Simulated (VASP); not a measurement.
# Na (P6_3/mmc) in VASP: relaxation of cell and atoms with PBEsol

Aim: the relaxation of cell and atoms of Na with PBEsol.

All numbers are computed with VASP 6.6.1; they aren't measurements. Logs are shortened: lines on timing, memory, paths and dates and some standing lists are left out, and cuts for length are marked.

**1. The cell of the first run**

The structure is hexagonal, space group P6_3/mmc (No. 194). The conventional cell has a = 3.750 Å, b = 3.750 Å, c = 11.841 Å, α = 90.00°, β = 90.00°, γ = 120.00°. Na (site symmetry -3m) has 12 Na at 3.67 to 3.75 Å within 4.8 Å. Within 4.8 Å of Na (site symmetry -6m2) lie 12 Na at 3.67 to 3.75 Å.

This isn't the form of Na at room conditions, which is bcc.

**2. Relaxation of cell and atoms, PBEsol**

Contents of INCAR:

```
SYSTEM = Na
PREC = Accurate ; ENCUT = 600
EDIFF = 1E-6 ; ISMEAR = 0
SIGMA = 0.1 ; LREAL = .FALSE.
LASPH = .TRUE. ; NELM = 80
ALGO = Fast ; ISIF = 3
LWAVE = .FALSE. ; LCHARG = .FALSE.
GGA = PS ; IBRION = 2
NSW = 80 ; EDIFFG = -0.01
```

Contents of KPOINTS:

```
Automatic mesh
0
G
  12 12 4
  0 0 0
```

Contents of POSCAR:

```
Na
1.0
    3.7502502450      0.0000000000      0.0000000000
   -1.8751251225      3.2478119828      0.0000000000
    0.0000000000      0.0000000000     11.8407294927
Na
4
Direct
    0.0000000000      0.0000000000      0.0000000000
    0.0000000000      0.0000000000      0.5000000000
    0.3333333333      0.6666666667      0.2500000000
    0.6666666667      0.3333333333      0.7500000000
```

Potentials or basis: VASP PAW PBE potentials, release 64 (Na_pv).

On the command line:

```sh
> cat potpaw_PBE.64/Na_pv/POTCAR > POTCAR
> mpirun -np 1 vasp_std > vasp.out
```

OUTCAR:

```text
SYSTEM = Na
   PREC = Accurate
   ENCUT = 600
   EDIFF = 1E-6
   ISMEAR = 0
   LREAL = .FALSE.
   LASPH = .TRUE.
   NELM = 80
   ISIF = 3
   GGA = PS
   IBRION = 2
   NSW = 80
   EDIFFG = -0.01

 ion  position               nearest neighbor table
   1  0.000  0.000  0.000-
   2  0.000  0.000  0.500-
   3  0.333  0.667  0.250-
   4  0.667  0.333  0.750-

  LATTYP: Found a hexagonal cell.
 ALAT       =     3.7502502450
 C/A-ratio  =     3.1573171706

  Lattice vectors:

 A1 = (   3.7502502450,   0.0000000000,   0.0000000000)
 A2 = (  -1.8751251225,   3.2478119828,   0.0000000000)
 A3 = (   0.0000000000,   0.0000000000,  11.8407294927)

Analysis of symmetry for initial positions (statically):
=====================================================================
 Subroutine PRICEL returns:
 Original cell was already a primitive cell.

 Routine SETGRP: Setting up the symmetry group for a
 hexagonal supercell.

 Subroutine GETGRP returns: Found 24 space group operations
 (whereof 12 operations were pure point group operations)
 out of a pool of 24 trial point group operations.

The static configuration has the point symmetry D_3d.
 The point group associated with its full space group is D_6h.

Analysis of symmetry for dynamics (positions and initial velocities):
=====================================================================
 Subroutine PRICEL returns:
 Original cell was already a primitive cell.

 Routine SETGRP: Setting up the symmetry group for a
 hexagonal supercell.

 Subroutine GETGRP returns: Found 24 space group operations
 (whereof 12 operations were pure point group operations)
 out of a pool of 24 trial point group operations.

The dynamic configuration has the point symmetry D_3d.
 The point group associated with its full space group is D_6h.

 Subroutine INISYM returns: Found 24 space group operations
 (whereof 12 operations are pure point group operations),
 and found     1 'primitive' translations

----------------------------------------------------------------------------------------

                                     Primitive cell

  volume of cell :     144.2214

  direct lattice vectors                    reciprocal lattice vectors
     3.750250245  0.000000000  0.000000000     0.266648873  0.153949798  0.000000000
    -1.875125123  3.247811983  0.000000000     0.000000000  0.307899597  0.000000000
     0.000000000  0.000000000 11.840729493     0.000000000  0.000000000  0.084454256

  length of vectors
     3.750250245  3.750250245 11.840729493     0.307899597  0.307899597  0.084454256

  position of ions in fractional coordinates (direct lattice)
     0.000000000  0.000000000  0.000000000
     0.000000000  0.000000000  0.500000000
     0.333333333  0.666666667  0.250000000
     0.666666667  0.333333333  0.750000000

  ion indices of the primitive-cell ions
   primitive index   ion index
                 1           1
                 2           2
                 3           3
                 4           4

----------------------------------------------------------------------------------------

 KPOINTS: Automatic mesh

Automatic generation of k-mesh.
 Grid dimensions read from file:
 generate k-points for:   12   12    4

 Generating k-lattice:

  Cartesian coordinates                     Fractional coordinates (reciprocal lattice)
     0.022220739  0.012829150  0.000000000     0.083333333 -0.000000000  0.000000000
     0.000000000  0.025658300  0.000000000     0.000000000  0.083333333  0.000000000
     0.000000000  0.000000000  0.021113564     0.000000000  0.000000000  0.250000000

  Length of vectors
     0.025658300  0.025658300  0.021113564

  Shift w.r.t. Gamma in fractional coordinates (k-lattice)
     0.000000000  0.000000000  0.000000000

 Subroutine IBZKPT returns following result:
 ===========================================

 Found     57 irreducible k-points:

 Following reciprocal coordinates:
            Coordinates               Weight
  0.000000  0.000000  0.000000      1.000000
  0.083333  0.000000  0.000000      6.000000
  0.166667  0.000000  0.000000      6.000000
  0.250000  0.000000  0.000000      6.000000
  0.333333  0.000000  0.000000      6.000000
  0.416667  0.000000  0.000000      6.000000
[... 16 lines left out ...]
  0.250000  0.000000  0.250000     12.000000
  0.333333  0.000000  0.250000     12.000000
 [... further k-points ...]
   k-points           NKPTS =     57   k-points in BZ     NKDIM =     57   number of bands    NBANDS=     18
   number of dos      NEDOS =    301   number of ions     NIONS =      4
   total plane-waves  NPLWV =  86400
   dimension x,y,z NGX =    30 NGY =   30 NGZ =   96
   dimension x,y,z NGXF=    60 NGYF=   60 NGZF=  192
   ions per type =               4
   NGX,Y,Z   is equivalent  to a cutoff of  13.30, 13.30, 13.48 a.u.
   NGXF,Y,Z  is equivalent  to a cutoff of  26.60, 26.60, 26.96 a.u.
 SYSTEM =  Na
   PREC   = accura    normal or accurate (medium, high low for compatibility)
   ISTART =      0    job   : 0-new  1-cont  2-samecut
   ICHARG =      2    charge: 1-file 2-atom 10-const
   ISPIN  =      1    spin polarized calculation?
   LNONCOLLINEAR =      F non collinear calculations
   LSORBIT =      F    spin-orbit coupling
   LASPH  =      T    aspherical Exc in radial PAW
   ENCUT  =  600.0 eV  44.10 Ry    6.64 a.u.   7.49  7.49 23.65*2*pi/ulx,y,z
   NELM   =     80;   NELMIN=  2; NELMDL= -5     # of ELM steps
   EDIFF  = 0.1E-05   stopping-criterion for ELM
   LREAL  =      F    real-space projection
   EDIFFG = -.1E-01   stopping-criterion for IOM
   NSW    =     80    number of steps for IOM
   IBRION =      2    ionic relax: 0-MD 1-quasi-New 2-CG
   NFREE  =      1    steps in history (QN), initial steepest desc. (CG)
   ISIF   =      3    stress and relaxation
   ISYM   =      2    0-nonsym 1-usesym 2-fastsym
   POTIM  = 0.5000    time-step for ionic-motion
   TEBEG  =    0.0;   TEEND  =   0.0 temperature during run
   PSTRESS=    0.0 pullay stress
   NELECT =      28.0000    total number of electrons
   NUPDOWN=      -1.0000    fix difference up-down
   EMIN   =  10.00;   EMAX   =-10.00  energy-range for DOS
   EFERMI =   0.00;   METHOD = LEGACY
   ISMEAR =     0;   SIGMA  =   0.10  broadening in eV -4-tet -1-fermi 0-gaus
   EFERMI_NEDOS =   21; number of points for ismear=-14 and -15
   IALGO  =     68    algorithm
   IMIX   =      4    mixing-type and parameters
     AMIX     =   0.40;   BMIX     =  1.00
     AMIX_MAG =   1.60;   BMIX_MAG =  1.00
  volume/ion in A,a.u.               =      36.06       243.31
  Fermi-wavevector in a.u.,A,eV,Ry     =   0.947948  1.791361 12.226257  0.898605
  Thomas-Fermi vector in A             =   2.076089
   LORBIT       =      0    0 simple, 1 ext, 2 COOP (PROOUT), +10 PAW based schemes
   GGA     = PS    functional components
   LHFCALC =     F    Hartree Fock is set to
   AEXX    =    0.0000 exact exchange contribution
   IVDW    =     0    specifies the selected vdW correction
   LEPSILON=     F    determine dielectric tensor
   LRPA    =     F    only Hartree local field effects (RPA)
 conjugate gradient relaxation of ions
 non-spin polarized calculation
 RMM-DIIS sequential band-by-band and
 Gauss-broadening in eV      SIGMA  =   0.10
  energy-cutoff  :      600.00
  volume of cell :      144.22
 maximum number of plane-waves:      4848
 NGX is ok and might be reduce to    30
   NGX = 15   NGY = 15   NGZ = 47

--------------------------------------- Ionic step        1  -------------------------------------------

 number of electron      28.0000007 magnetization

 Free energy of the ion-electron system (eV)
  ---------------------------------------------------
  ext. energy  EPLUGINS =         0.00000000
  ---------------------------------------------------
  free energy    TOTEN  =        -5.60824880 eV

  energy without entropy =       -5.59982305  energy(sigma->0) =       -5.60403593

------------------------ aborting loop because EDIFF is reached ----------------------------------------

  FORCE on cell =-STRESS in cart. coord.  units (eV):
  Direction    XX          YY          ZZ          XY          YZ          ZX
  --------------------------------------------------------------------------------------
  -------------------------------------------------------------------------------------
  Total       -0.0179789     -0.0179789      0.2565753      0.0000000      0.0000000      0.0000000
  in kB       -0.1997298     -0.1997298      2.8503342      0.0000000      0.0000000      0.0000000
  external PRESSURE =       0.8169582 kB  Pullay stress =       0.0000000 kB
[... 95 lines left out ...]
  FREE ENERGIE OF THE ION-ELECTRON SYSTEM (eV)
  ---------------------------------------------------
  free  energy   TOTEN  =        -5.6102544988 eV

  energy  without entropy=       -5.6022077238  energy(sigma->0) =       -5.60623111

[... ionic steps 4 to 8 ...]

--------------------------------------- Ionic step        9  -------------------------------------------

 number of electron      28.0000001 magnetization

------------------------ aborting loop because EDIFF is reached ----------------------------------------

  FORCE on cell =-STRESS in cart. coord.  units (eV):
  Direction    XX          YY          ZZ          XY          YZ          ZX
  --------------------------------------------------------------------------------------
  -------------------------------------------------------------------------------------
  Total       -0.0862523     -0.0862523     -0.0691940      0.0000000      0.0000000      0.0000000
  in kB       -0.9458679     -0.9458679     -0.7588016      0.0000000      0.0000000      0.0000000
  external PRESSURE =      -0.8835125 kB  Pullay stress =       0.0000000 kB
[... 61 lines left out ...]
  energy  without entropy=       -5.6042286643  energy(sigma->0) =       -5.60747007

--------------------------------------- Ionic step       11  -------------------------------------------

 number of electron      28.0000003 magnetization

 Free energy of the ion-electron system (eV)
  ---------------------------------------------------
  ext. energy  EPLUGINS =         0.00000000
  ---------------------------------------------------
  free energy    TOTEN  =        -5.61099124 eV

  energy without entropy =       -5.60416886  energy(sigma->0) =       -5.60758005

 E-fermi :   0.3492     XC(G=0):  -6.5528

 val. band max:        0.3356737455   @ k =   0.2500   0.2500   0.2500
 cond. band min:       0.4115966736   @ k =   0.4167   0.0833   0.5000
 fundamental gap:      0.0759229281
 Fermi energy:         0.3492116574

 k-point     1 :       0.0000    0.0000    0.0000
  band No.  band energies     occupation
      1     -24.4424      2.00000
      2     -24.4235      2.00000
      3     -24.4230      2.00000
      4     -24.4094      2.00000
      5     -24.4094      2.00000
      6     -24.4068      2.00000
[... 10 lines left out ...]
     17       1.3732      0.00000
     18       5.9890      0.00000
[... 466 lines left out ...]
      2     -24.4331      2.00000
      3     -24.4325      2.00000
      4     -24.4278      2.00000
      5     -24.4252      2.00000
      6     -24.4179      2.00000
[... 10 lines left out ...]
     17       3.2695      0.00000
     18       3.7982      0.00000

 [... further k-points ...]

------------------------ aborting loop because EDIFF is reached ----------------------------------------

  FORCE on cell =-STRESS in cart. coord.  units (eV):
  Direction    XX          YY          ZZ          XY          YZ          ZX
  --------------------------------------------------------------------------------------
  -------------------------------------------------------------------------------------
  Total       -0.0138193     -0.0138193     -0.0367717      0.0000000      0.0000000      0.0000000
  in kB       -0.1522771     -0.1522771     -0.4051940      0.0000000      0.0000000      0.0000000
  external PRESSURE =      -0.2365828 kB  Pullay stress =       0.0000000 kB
[... 19 lines left out ...]
  FREE ENERGIE OF THE ION-ELECTRON SYSTEM (eV)
  ---------------------------------------------------
  free  energy   TOTEN  =        -5.6109912361 eV

  energy  without entropy=       -5.6041688602  energy(sigma->0) =       -5.60758005

 reached required accuracy - stopping structural energy minimisation
```

Run time: 13 min. Hardware: 1 thread of Intel Xeon Platinum 8488C (Sapphire Rapids), shared host; peak memory 0.36 GiB.

Results:

```
Free energy                           : -5.6110 eV
Relaxed volume                        : 36.35 Å³/atom
Relaxed cell                          : a = 3.723 Å, b = 3.723 Å, c = 12.113 Å, α = 90.00°, β = 90.00°, γ = 120.00°
Space group after relaxing (to 0.1 Å) : P6_3/mmc (No. 194)
Energy gained by relaxing             : 0.7 meV/atom
Ionic steps                           : 11
Pressure after relaxing               : 0.0 GPa
Band gap on the k mesh                : zero (bands 14 and 15 overlap by 3.77 eV)
```

The path:
| step | energy change (eV) | largest force (eV/Å) | pressure (GPa) | volume (Å³) |
| --- | --- | --- | --- | --- |
| 1 | 0.0000 | 0.0000 | 0.08 | 144.22 |
| 2 | -0.0007 | 0.0000 | 0.07 | 144.60 |
| 3 | -0.0020 | 0.0000 | -0.01 | 145.75 |
| 4 | -0.0014 | 0.0000 | -0.09 | 148.04 |
| 5 | -0.0023 | 0.0000 | -0.09 | 146.76 |
| 6 | -0.0023 | 0.0000 | -0.04 | 146.57 |
| 7 | -0.0023 | 0.0000 | -0.08 | 146.68 |
| 8 | -0.0023 | 0.0000 | -0.08 | 146.63 |
| 9 | -0.0026 | 0.0000 | -0.09 | 146.10 |
| 10 | -0.0025 | 0.0000 | 0.01 | 144.71 |
| 11 | -0.0027 | 0.0000 | -0.02 | 145.40 |

Final structure:
```
CELL_PARAMETERS angstrom
3.72299 0.00000 0.00000
-1.86149 3.22420 0.00000
0.00000 0.00000 12.11289
ATOMIC_POSITIONS crystal
Na 0.00000 0.00000 0.00000
Na 0.00000 0.00000 0.50000
Na 0.33333 0.66667 0.25000
Na 0.66667 0.33333 0.75000
```

Caveat: the PAW data sets were made with another functional, which shifts forces and pressure a little.

The gap in the log of VASP goes by the Fermi energy; the results here count the filled bands.